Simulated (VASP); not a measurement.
# WSe2 (v_f.a) in VASP: single point with PBEsol+D3(BJ)

Aim: the single point of WSe2 (v_f.a) with PBEsol+D3(BJ).

Everything below comes from runs of VASP 6.6.1. Logs are shortened: lines on timing, memory, paths and dates and some standing lists are left out, and cuts for length are marked.

## Step 1: The cell of the first run

The cell holds a slab with vacuum, 3 atoms: a = 3.211 Å, b = 3.211 Å, c = 24.760 Å, α = 90.00°, β = 90.00°, γ = 120.00°.

## Step 2: Single point, PBEsol+D3(BJ)

INCAR

```
SYSTEM = WSe2
PREC = Accurate
ENCUT = 400
EDIFF = 1E-6
ISMEAR = 0
SIGMA = 0.04
LREAL = .FALSE.
LASPH = .TRUE.
NELM = 120
ALGO = Normal
ISIF = 2
LWAVE = .FALSE.
LCHARG = .FALSE.
LDIPOL = .TRUE.
IDIPOL = 3
DIPOL = 0.5 0.5 0.375
GGA = PS
IVDW = 12
NBANDS = 20
GGA_COMPAT = .FALSE.
NELMDL = -8
```

KPOINTS

```
regular mesh
0
G
  12 12 1
  0 0 0
```

POSCAR

```
WSe2
1.0
    3.2108861853      0.0000000000      0.0000000000
   -1.6054430927      2.7807090051      0.0000000000
    0.0000000000      0.0000000000     24.7600000000
Se W
2 1
Direct
    0.6666666667      0.3333333333      0.3064165626
    0.6666666667      0.3333333333      0.4429196065
    0.3333333333      0.6666666667      0.3747526379
```

Potentials or basis: VASP PAW PBE potentials, release 64 (Se, W_sv).

On the command line:

```console
cat potpaw_PBE.64/Se/POTCAR potpaw_PBE.64/W_sv/POTCAR > POTCAR
mpirun -np 1 vasp_std > vasp.out
```

OUTCAR:

```text
SYSTEM = WSe2
   PREC = Accurate
   ENCUT = 400
   EDIFF = 1E-6
   ISMEAR = 0
   LREAL = .FALSE.
   LASPH = .TRUE.
   NELM = 120
   ISIF = 2
   GGA = PS
   IVDW = 12
   NELMDL = -8
 IVDW          = 12

 ion  position               nearest neighbor table
   1  0.667  0.333  0.306-   3 2.51   3 2.51   3 2.51
   2  0.667  0.333  0.443-   3 2.51   3 2.51   3 2.51
   3  0.333  0.667  0.375-   2 2.51   2 2.51   2 2.51   1 2.51   1 2.51   1 2.51

  LATTYP: Found a hexagonal cell.
 ALAT       =     3.2108861853
 C/A-ratio  =     7.7112667878

  Lattice vectors:

 A1 = (   3.2108861853,   0.0000000000,   0.0000000000)
 A2 = (  -1.6054430927,   2.7807090051,   0.0000000000)
 A3 = (   0.0000000000,   0.0000000000,  24.7600000000)

Analysis of symmetry for initial positions (statically):
=====================================================================
 Subroutine PRICEL returns:
 Original cell was already a primitive cell.

 Routine SETGRP: Setting up the symmetry group for a
 hexagonal supercell.

 Subroutine GETGRP returns: Found  6 space group operations
 (whereof  6 operations were pure point group operations)
 out of a pool of 24 trial point group operations.

The static configuration has the point symmetry C_3v.

Analysis of symmetry for dynamics (positions and initial velocities):
=====================================================================
 Subroutine PRICEL returns:
 Original cell was already a primitive cell.

 Routine SETGRP: Setting up the symmetry group for a
 hexagonal supercell.

 Subroutine GETGRP returns: Found  6 space group operations
 (whereof  6 operations were pure point group operations)
 out of a pool of 24 trial point group operations.

The dynamic configuration has the point symmetry C_3v.

 Subroutine INISYM returns: Found  6 space group operations
 (whereof  6 operations are pure point group operations),
 and found     1 'primitive' translations

----------------------------------------------------------------------------------------

                                     Primitive cell

  volume of cell :     221.0707

  direct lattice vectors                    reciprocal lattice vectors
     3.210886185  0.000000000  0.000000000     0.311440500  0.179810257  0.000000000
    -1.605443093  2.780709005  0.000000000     0.000000000  0.359620513  0.000000000
     0.000000000  0.000000000 24.760000000     0.000000000  0.000000000  0.040387722

  length of vectors
     3.210886185  3.210886185 24.760000000     0.359620513  0.359620513  0.040387722

  position of ions in fractional coordinates (direct lattice)
     0.666666667  0.333333333  0.306416563
     0.666666667  0.333333333  0.442919606
     0.333333333  0.666666667  0.374752638

  ion indices of the primitive-cell ions
   primitive index   ion index
                 1           1
                 2           2
                 3           3

----------------------------------------------------------------------------------------

 KPOINTS: regular mesh

Automatic generation of k-mesh.
 Grid dimensions read from file:
 generate k-points for:   12   12    1

 Generating k-lattice:

  Cartesian coordinates                     Fractional coordinates (reciprocal lattice)
     0.025953375  0.014984188  0.000000000     0.083333333  0.000000000  0.000000000
     0.000000000  0.029968376  0.000000000     0.000000000  0.083333333  0.000000000
     0.000000000  0.000000000  0.040387722     0.000000000  0.000000000  1.000000000

  Length of vectors
     0.029968376  0.029968376  0.040387722

  Shift w.r.t. Gamma in fractional coordinates (k-lattice)
     0.000000000  0.000000000  0.000000000

 Subroutine IBZKPT returns following result:
 ===========================================

 Found     19 irreducible k-points:

 Following reciprocal coordinates:
            Coordinates               Weight
  0.000000  0.000000  0.000000      1.000000
  0.083333  0.000000  0.000000      6.000000
  0.166667  0.000000  0.000000      6.000000
  0.250000  0.000000  0.000000      6.000000
  0.333333  0.000000  0.000000      6.000000
  0.416667 -0.000000  0.000000      6.000000
[... 11 lines left out ...]
  0.333333  0.250000  0.000000     12.000000
  0.333333  0.333333  0.000000      2.000000
   k-points           NKPTS =     19   k-points in BZ     NKDIM =     19   number of bands    NBANDS=     20
   number of dos      NEDOS =    301   number of ions     NIONS =      3
   total plane-waves  NPLWV =  93312
   dimension x,y,z NGX =    24 NGY =   24 NGZ =  162
   dimension x,y,z NGXF=    48 NGYF=   48 NGZF=  324
   ions per type =               2   1
   NGX,Y,Z   is equivalent  to a cutoff of  12.43, 12.43, 10.88 a.u.
   NGXF,Y,Z  is equivalent  to a cutoff of  24.85, 24.85, 21.75 a.u.
 SYSTEM =  WSe2
   PREC   = accura    normal or accurate (medium, high low for compatibility)
   ISTART =      0    job   : 0-new  1-cont  2-samecut
   ICHARG =      2    charge: 1-file 2-atom 10-const
   ISPIN  =      1    spin polarized calculation?
   LNONCOLLINEAR =      F non collinear calculations
   LSORBIT =      F    spin-orbit coupling
   LASPH  =      T    aspherical Exc in radial PAW
   ENCUT  =  400.0 eV  29.40 Ry    5.42 a.u.   5.24  5.24 40.38*2*pi/ulx,y,z
   NELM   =    120;   NELMIN=  2; NELMDL= -8     # of ELM steps
   EDIFF  = 0.1E-05   stopping-criterion for ELM
   LREAL  =      F    real-space projection
   EDIFFG = 0.1E-04   stopping-criterion for IOM
   NSW    =      0    number of steps for IOM
   IBRION =     -1    ionic relax: 0-MD 1-quasi-New 2-CG
   NFREE  =      0    steps in history (QN), initial steepest desc. (CG)
   ISIF   =      2    stress and relaxation
   ISYM   =      2    0-nonsym 1-usesym 2-fastsym
   POTIM  = 0.5000    time-step for ionic-motion
   TEBEG  =    0.0;   TEEND  =   0.0 temperature during run
   PSTRESS=    0.0 pullay stress
   NELECT =      26.0000    total number of electrons
   NUPDOWN=      -1.0000    fix difference up-down
   EMIN   =  10.00;   EMAX   =-10.00  energy-range for DOS
   EFERMI =   0.00;   METHOD = LEGACY
   ISMEAR =     0;   SIGMA  =   0.04  broadening in eV -4-tet -1-fermi 0-gaus
   EFERMI_NEDOS =   21; number of points for ismear=-14 and -15
   IALGO  =     38    algorithm
   IMIX   =      4    mixing-type and parameters
     AMIX     =   0.40;   BMIX     =  1.00
     AMIX_MAG =   1.60;   BMIX_MAG =  1.00
  volume/ion in A,a.u.               =      73.69       497.29
  Fermi-wavevector in a.u.,A,eV,Ry     =   0.802088  1.515727  8.753252  0.643346
  Thomas-Fermi vector in A             =   1.909699
   LORBIT       =      0    0 simple, 1 ext, 2 COOP (PROOUT), +10 PAW based schemes
   GGA     = PS    functional components
   LHFCALC =     F    Hartree Fock is set to
   AEXX    =    0.0000 exact exchange contribution
   IVDW    =    12    specifies the selected vdW correction
   LEPSILON=     F    determine dielectric tensor
   LRPA    =     F    only Hartree local field effects (RPA)
 non-spin polarized calculation
 Gauss-broadening in eV      SIGMA  =   0.04
  energy-cutoff  :      400.00
  volume of cell :      221.07
 maximum number of plane-waves:      4040
 NGX is ok and might be reduce to    24
   NGX = 11   NGY = 11   NGZ = 81

 dipolmoment           0.000000      0.000000     -0.000000 electrons x Angstroem

 number of electron      26.0000006 magnetization

 dipolmoment           0.000000      0.000000      0.000194 electrons x Angstroem

 Free energy of the ion-electron system (eV)
  ---------------------------------------------------
  ext. energy  EPLUGINS =         0.00000000
  ---------------------------------------------------
  free energy    TOTEN  =       -23.19964943 eV

  energy without entropy =      -23.19964943  energy(sigma->0) =      -23.19964943

 E-fermi :  -1.8671     XC(G=0):  -3.3403

 val. band max:       -2.0826305594   @ k =   0.3333   0.3333   0.0000
 cond. band min:      -0.4777151117   @ k =   0.1667   0.1667   0.0000
 fundamental gap:      1.6049154477
 Fermi energy:        -1.8670501183

 k-point     1 :       0.0000    0.0000    0.0000
  band No.  band energies     occupation
      1     -75.9508      2.00000
      2     -40.2640      2.00000
      3     -40.0483      2.00000
      4     -40.0483      2.00000
      5     -17.1802      2.00000
      6     -15.8858      2.00000
[... 12 lines left out ...]
     19       2.6880      0.00000
     20       3.1029      0.00000

 k-point     2 :       0.0833    0.0000    0.0000
  band No.  band energies     occupation
      1     -75.9498      2.00000
      2     -40.2600      2.00000
      3     -40.0691      2.00000
      4     -40.0531      2.00000
      5     -17.0637      2.00000
      6     -15.8252      2.00000
[... 12 lines left out ...]
     19       2.8350      0.00000
     20       3.2901      0.00000

 k-point     3 :       0.1667    0.0000    0.0000
  band No.  band energies     occupation
      1     -75.9471      2.00000
      2     -40.2490      2.00000
      3     -40.1256      2.00000
      4     -40.0663      2.00000
      5     -16.7288      2.00000
      6     -15.6511      2.00000
[... 12 lines left out ...]
     19       3.2505      0.00000
     20       3.7134      0.00000

 k-point     4 :       0.2500    0.0000    0.0000
  band No.  band energies     occupation
      1     -75.9434      2.00000
      2     -40.2341      2.00000
      3     -40.2017      2.00000
      4     -40.0842      2.00000
      5     -16.2208      2.00000
      6     -15.3896      2.00000
[... 12 lines left out ...]
     19       3.8923      0.00000
     20       4.3418      0.00000

 k-point     5 :       0.3333    0.0000    0.0000
  band No.  band energies     occupation
      1     -75.9396      2.00000
      2     -40.2769      2.00000
      3     -40.2191      2.00000
      4     -40.1021      2.00000
      5     -15.6273      2.00000
      6     -15.0921      2.00000
[... 12 lines left out ...]
     19       4.6071      0.00000
     20       4.7113      0.00000

 k-point     6 :       0.4167   -0.0000    0.0000
  band No.  band energies     occupation
      1     -75.9369      2.00000
      2     -40.3313      2.00000
      3     -40.2081      2.00000
      4     -40.1152      2.00000
      5     -15.1055      2.00000
      6     -14.8435      2.00000
[... 12 lines left out ...]
     19       4.8790      0.00000
     20       4.9062      0.00000

 k-point     7 :       0.5000    0.0000    0.0000
  band No.  band energies     occupation
      1     -75.9359      2.00000
      2     -40.3511      2.00000
      3     -40.2040      2.00000
      4     -40.1199      2.00000
      5     -14.8858      2.00000
      6     -14.7439      2.00000
[... 12 lines left out ...]
     19       5.0096      0.00000
     20       5.1116      0.00000
[... 162 lines left out ...]
 k-point    15 :       0.3333    0.1667    0.0000
  band No.  band energies     occupation
      1     -75.9359      2.00000
      2     -40.3133      2.00000
      3     -40.2041      2.00000
      4     -40.1591      2.00000
      5     -14.9254      2.00000
      6     -14.7385      2.00000
[... 12 lines left out ...]
     19       5.5917      0.00000
     20       5.8254      0.00000

 k-point    16 :       0.4167    0.1667    0.0000
  band No.  band energies     occupation
      1     -75.9350      2.00000
      2     -40.3264      2.00000
      3     -40.2006      2.00000
      4     -40.1673      2.00000
      5     -14.7318      2.00000
      6     -14.6464      2.00000
[... 12 lines left out ...]
     19       6.0516      0.00000
     20       6.3209      0.00000

 k-point    17 :       0.2500    0.2500    0.0000
  band No.  band energies     occupation
      1     -75.9359      2.00000
      2     -40.2953      2.00000
      3     -40.2041      2.00000
      4     -40.1775      2.00000
      5     -14.9382      2.00000
      6     -14.7366      2.00000
[... 12 lines left out ...]
     19       5.4705      0.00000
     20       5.8512      0.00000

 k-point    18 :       0.3333    0.2500    0.0000
  band No.  band energies     occupation
      1     -75.9345      2.00000
      2     -40.2988      2.00000
      3     -40.2080      2.00000
      4     -40.1986      2.00000
      5     -14.6425      2.00000
      6     -14.5873      2.00000
[... 12 lines left out ...]
     19       5.2182      0.00000
     20       6.4277      0.00000

 k-point    19 :       0.3333    0.3333    0.0000
  band No.  band energies     occupation
      1     -75.9340      2.00000
      2     -40.2745      2.00000
      3     -40.2451      2.00000
      4     -40.1966      2.00000
      5     -14.5374      2.00000
      6     -14.5263      2.00000
[... 12 lines left out ...]
     19       4.6468      0.00000
     20       6.6475      0.00000

------------------------ aborting loop because EDIFF is reached ----------------------------------------

 vacuum level on the upper side and lower side of the slab       (xc-potential included)        -0.005        -0.009

 Edisp (eV)   -0.89163

 E8    (eV) :    -0.6218

  FORCE on cell =-STRESS in cart. coord.  units (eV):
  Direction    XX          YY          ZZ          XY          YZ          ZX
  --------------------------------------------------------------------------------------
  -------------------------------------------------------------------------------------
  Total       1.02347     1.02347     0.33932    -0.00000     0.00000    -0.00000
  in kB       7.41745     7.41745     2.45916    -0.00000     0.00000    -0.00000
  external pressure =        5.76 kB  Pullay stress =        0.00 kB

 VOLUME and BASIS-vectors are now :
 -----------------------------------------------------------------------------
  energy-cutoff  :      400.00
  volume of cell :      221.07
      direct lattice vectors                 reciprocal lattice vectors
     3.210886185  0.000000000  0.000000000     0.311440500  0.179810257  0.000000000
    -1.605443093  2.780709005  0.000000000     0.000000000  0.359620513  0.000000000
     0.000000000  0.000000000 24.760000000     0.000000000  0.000000000  0.040387722

 POSITION                                       TOTAL-FORCE (eV/Angst)
 -----------------------------------------------------------------------------------
      1.60544      0.92690      7.58687        -0.000000      0.000000     -0.077178
      1.60544      0.92690     10.96669        -0.000000      0.000000      0.142825
     -0.00000      1.85381      9.27888         0.000000      0.000000     -0.065647
 -----------------------------------------------------------------------------------
    total drift:                                0.000000     -0.000000      0.000302

  FREE ENERGIE OF THE ION-ELECTRON SYSTEM (eV)
  ---------------------------------------------------
  free  energy   TOTEN  =       -24.0912757003 eV

  energy  without entropy=      -24.0912757003  energy(sigma->0) =      -24.09127570

 vacuum level on the upper side and lower side of the slab         2.992         2.989
```

It took 1.9 min on 1 thread of Intel Xeon Platinum 8375C at 2.90GHz (Ice Lake), shared host; peak memory 0.31 GiB.

Results:

```yaml
Free_energy: -24.0913 eV
Largest_force: 0.143 eV/Å
Band_gap_on_the_k_mesh: 1.60 eV, indirect (least direct gap 1.94 eV)
Dispersion_energy_per_atom: -0.297 eV
```

Forces on the atoms (eV/Å):
```
Se   0.000  0.000 -0.077
Se   0.000  0.000  0.143
W    0.000  0.000 -0.066
```

Caveat: the PAW data sets were made with another functional, which shifts forces and pressure a little; spin-orbit coupling is left out, which moves the levels of the heavy elements.
